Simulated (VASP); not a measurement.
SnTe:

```xyz
64
Lattice="12.5690 0.0000 0.0000 0.0000 12.5690 0.0000 0.0000 0.0000 12.5690" Properties=species:S:1:pos:R:3 pbc="T T T"
Te    3.1422    0.0000    0.0000
Te    3.1422    0.0000    6.2845
Te    3.1422    6.2845    0.0000
Te    3.1422    6.2845    6.2845
Te    9.4267    0.0000    0.0000
Te    9.4267    0.0000    6.2845
Te    9.4267    6.2845    0.0000
Te    9.4267    6.2845    6.2845
Te    0.0000    3.1422    0.0000
Te    0.0000    3.1422    6.2845
Te    0.0000    9.4267    0.0000
Te    0.0000    9.4267    6.2845
Te    6.2845    3.1422    0.0000
Te    6.2845    3.1422    6.2845
Te    6.2845    9.4267    0.0000
Te    6.2845    9.4267    6.2845
Te    0.0000    0.0000    3.1422
Te    0.0000    0.0000    9.4267
Te    0.0000    6.2845    3.1422
Te    0.0000    6.2845    9.4267
Te    6.2845    0.0000    3.1422
Te    6.2845    0.0000    9.4267
Te    6.2845    6.2845    3.1422
Te    6.2845    6.2845    9.4267
Te    3.1422    3.1422    3.1422
Te    3.1422    3.1422    9.4267
Te    3.1422    9.4267    3.1422
Te    3.1422    9.4267    9.4267
Te    9.4267    3.1422    3.1422
Te    9.4267    3.1422    9.4267
Te    9.4267    9.4267    3.1422
Te    9.4267    9.4267    9.4267
Sn    0.0000    0.0000    0.0000
Sn    0.0000    0.0000    6.2845
Sn    0.0000    6.2845    0.0000
Sn    0.0000    6.2845    6.2845
Sn    6.2845    0.0000    0.0000
Sn    6.2845    0.0000    6.2845
Sn    6.2845    6.2845    0.0000
Sn    6.2845    6.2845    6.2845
Sn    3.1422    3.1422    0.0000
Sn    3.1422    3.1422    6.2845
Sn    3.1422    9.4267    0.0000
Sn    3.1422    9.4267    6.2845
Sn    9.4267    3.1422    0.0000
Sn    9.4267    3.1422    6.2845
Sn    9.4267    9.4267    0.0000
Sn    9.4267    9.4267    6.2845
Sn    3.1422    0.0000    3.1422
Sn    3.1422    0.0000    9.4267
Sn    3.1422    6.2845    3.1422
Sn    3.1422    6.2845    9.4267
Sn    9.4267    0.0000    3.1422
Sn    9.4267    0.0000    9.4267
Sn    9.4267    6.2845    3.1422
Sn    9.4267    6.2845    9.4267
Sn    0.0000    3.1422    3.1422
Sn    0.0000    3.1422    9.4267
Sn    0.0000    9.4267    3.1422
Sn    0.0000    9.4267    9.4267
Sn    6.2845    3.1422    3.1422
Sn    6.2845    3.1422    9.4267
Sn    6.2845    9.4267    3.1422
Sn    6.2845    9.4267    9.4267
```

Base run:

- Program: VASP 6.6.1
- Functional: r2SCAN
- Potentials or basis: VASP PAW PBE potentials, release 64 (Te, Sn_d)
- Cutoff: 520 eV
- k mesh: 1 × 1 × 1, shifted
- Occupations: fermi-dirac, width 0.05 eV
- Spin: no spin polarisation

Its results: band gap on the k mesh 0.95 eV; pressure 2.1 GPa.

The run is repeated on the same cell with these changes: functional from r2SCAN to PBEsol; further incar settings from LREAL = Auto; ALGO = Normal; EDIFF = 1e-06; NBANDS = 358; ISYM = 0 to LREAL = Auto; ALGO = Normal; EDIFF = 1e-07; NBANDS = 358; ISYM = 0. What comes out?

Band gap on the k mesh 0.75 eV; pressure 0.3 GPa.

Caveats: the PAW data sets were made with another functional, which shifts forces and pressure a little; spin-orbit coupling is left out, which moves the levels of the heavy elements; a shifted mesh leaves out Γ, where band edges can lie; semilocal functionals underestimate gaps, and a narrow one can read as zero (at least some runs).

A k mesh can miss the band edges.

Wall times with 64 atoms in the input: PBEsol single point, 5.6 min; r2SCAN single point, 11 min. They ran on one NVIDIA H100 GPU, with one MPI rank of AMD EPYC 7R13 (Zen 3). Launch command: `mpirun -np 1 vasp_std > vasp.out`. This isn't a like-for-like benchmark. The hosts and some GPUs were shared, so the times are rough.
